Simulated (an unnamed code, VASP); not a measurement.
# NaOs: VASP beside the unnamed code

INCAR

```
SYSTEM = NaOs
PREC     = Accurate       ! precision mode
ENCUT    = 600            ! plane-wave cutoff, eV
EDIFF    = 1E-7           ! SCF threshold, eV
ISMEAR   = 0              ! smearing method
SIGMA    = 0.1            ! smearing width, eV
LREAL    = .False.        ! projectors in reciprocal space
LASPH    = .True.         ! aspherical terms in the spheres
NELM     = 120            ! most SCF steps
ALGO     = Normal         ! electronic algorithm
ISIF     = 3              ! what is computed and relaxed
LWAVE    = .False.        ! write WAVECAR
LCHARG   = .False.        ! write CHGCAR
GGA      = PE             ! functional
IBRION   = 2              ! ionic algorithm
NSW      = 80             ! ionic steps
EDIFFG   = -0.001         ! ionic threshold
GGA_COMPAT= .False.      
NELMIN   = 4
```

The input KPOINTS:

```
Automatic mesh
0
Gamma
  16 10 4
  0 0 0
```

Contents of POSCAR:

```
NaOs
1.0
    2.7291283895      0.0000000000      0.0000000000
    0.0000000000      3.8762451529      0.0000000000
    0.0000000000      0.0000000000      8.4198397294
Na Os
2 2
Direct
    0.5000000000      0.0000000000      0.1882191066
    0.0000000000      0.5000000000      0.8117808934
    0.5000000000      0.0000000000      0.5543392619
    0.0000000000      0.5000000000      0.4456607381
```

Input for the unnamed code:

```yaml
crystal:
  lattice:
    - [2.7291283895, 0.0, 0.0]
    - [0.0, 3.8762451529, 0.0]
    - [0.0, 0.0, 8.4198397294]
  atoms:
    - { symbol: Na, position: [0.5, 0.0, 0.1882191066] }
    - { symbol: Na, position: [0.0, 0.5, 0.8117808934] }
    - { symbol: Os, position: [0.5, 0.0, 0.5543392619] }
    - { symbol: Os, position: [0.0, 0.5, 0.4456607381] }
basis:
  ecutwfc: 420
kpoints:
  mp_grid: { grid: [16, 10, 4] }
hamiltonian:
  xc: pbe
scf:
  occupations: { method: gaussian, width: 0.1 }
output:
  forces: true
  stress: true
  eigenvalues: true
relax:
  adjacent_minimum: "off"
  f_tol: 0.001
  max_steps: 60
  cell: { stress_tol: 0.01 }
```

Alike in both runs: task relaxation of cell and atoms; functional PBE; k mesh 16 × 10 × 4; occupations gaussian, width 0.1 eV; no spin polarisation.

```csv
,VASP,unnamed code
version,VASP 6.6.1,unnamed code
potentials or method,"VASP PAW PBE potentials, release 64 (Na_pv, Os)","scalar-relativistic, plane waves, PAW"
plane-wave cutoff (eV),600,420
valence electrons in the cell,30,50
```

|  | VASP | unnamed code | unnamed code less VASP |
| --- | --- | --- | --- |
| gap on the k mesh at the Fermi level, each at its own relaxed structure (eV) | none | none | - |
| relaxed volume (Å³/atom) | 22.24 | 22.28 | +0.037 |
| relaxed length of the cell vector where the two differ most in proportion (Å) | 3.877 | 3.882 | +0.0051 |

A gap of «none» marks a metal or a gap that the smearing closes. VASP's potentials hold 30 valence electrons a cell and the unnamed code's 50, so a difference there can come from the potentials and not from the codes.

Neither program's run includes spin-orbit coupling.

Run times:

- unnamed code: 24 s of wall time on 3 threads of an Intel Xeon 6975P-C (Granite Rapids), started by `dft run input.yaml --threads 3 --pin off --max-ram 7680MiB --backend cpu --events-out ev --progress --plain --runs-dir out`.

Each time is that of a single run on a host shared with other jobs, which can slow it. The unnamed code's time covers its whole relaxation, of 7 steps. The unnamed code was a development build.
